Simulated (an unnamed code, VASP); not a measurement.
## Ti11BiO24 in VASP and in the unnamed code

```
Bi Ti O
1.0
     4.59220    4.59220    0.00000
    -4.59220    4.59220    0.00000
     0.00000    0.00000    8.87220
Bi Ti O
1 11 24
Direct
  0.00000 0.00000 0.00000
  0.00000 0.00000 0.34216
  0.00000 0.00000 0.65784
  0.50000 0.50000 0.00000
  0.50000 0.50000 0.33392
  0.50000 0.50000 0.66608
  0.50000 0.00000 0.17385
  0.50000 0.00000 0.50000
  0.50000 0.00000 0.82615
  0.00000 0.50000 0.16923
  0.00000 0.50000 0.50000
  0.00000 0.50000 0.83077
  0.32083 0.00000 0.00000
  0.30433 0.00000 0.33504
  0.30433 0.00000 0.66496
  0.80616 0.50000 0.00000
  0.80185 0.50000 0.33657
  0.80185 0.50000 0.66343
  0.50000 0.30461 0.16670
  0.50000 0.30299 0.50000
  0.50000 0.30461 0.83330
  0.00000 0.79276 0.18894
  0.00000 0.80155 0.50000
  0.00000 0.79276 0.81106
  0.67917 0.00000 0.00000
  0.69567 0.00000 0.33504
  0.69567 0.00000 0.66496
  0.19384 0.50000 0.00000
  0.19815 0.50000 0.33657
  0.19815 0.50000 0.66343
  0.50000 0.69539 0.16670
  0.50000 0.69701 0.50000
  0.50000 0.69539 0.83330
  0.00000 0.20724 0.18894
  0.00000 0.19845 0.50000
  0.00000 0.20724 0.81106
```

Alike in both runs: functional PBE; k mesh 3 × 3 × 2; occupations fermi-dirac, width 0.01 eV; collinear spin.

The unnamed code relaxed the structure, and its values are those at the end. VASP's run is a single point on that final structure, the one shown.

```csv
,VASP,unnamed code
version,VASP 6.6.1,unnamed code
potentials or method,"VASP PAW PBE potentials, release 64 (Bi_d, Ti_sv, O)","plane-wave PAW, scalar-relativistic"
plane-wave cutoff (eV),520,420
valence electrons in the cell,291,291
```

The unnamed code gave:

* pressure (GPa): 13.6
* rms of the force components (eV/Å): 0.006
* net moment per atom (μB): 0.01
* size of the moment on the site where the two differ most (μB): 0.03

Question: Which values does VASP return?

Answer: Pressure (GPa): 14.3; rms of the force components (eV/Å): 0.013; net moment per atom (μB): 0.01; size of the moment on the site where the two differ most (μB): 0.06.

Site moments also hang on the region over which each program counts them. The unnamed code's warnings: stress scf threshold loose.

Spin-orbit coupling is off throughout.

Cost of the runs:

|  | VASP | unnamed code |
| --- | --- | --- |
| wall time | not given | 161 s |
| run on | 1 MPI rank | 4 threads |
| processor | AMD EPYC 7R13 (Zen 3) | Arm Neoverse V2 |
| GPUs | 1 NVIDIA H100 GPU | none |
| launch command | `mpirun -np 1 vasp_std > vasp.out` | `dft run input.yaml --threads 4 --pin off --max-ram 8192MiB --backend cpu --events-out ev --progress --plain --runs-dir out` |

Each run was timed once on a host shared with other jobs, which can slow it. The unnamed code's time covers its whole relaxation, of 6 steps. The unnamed code was a development build.
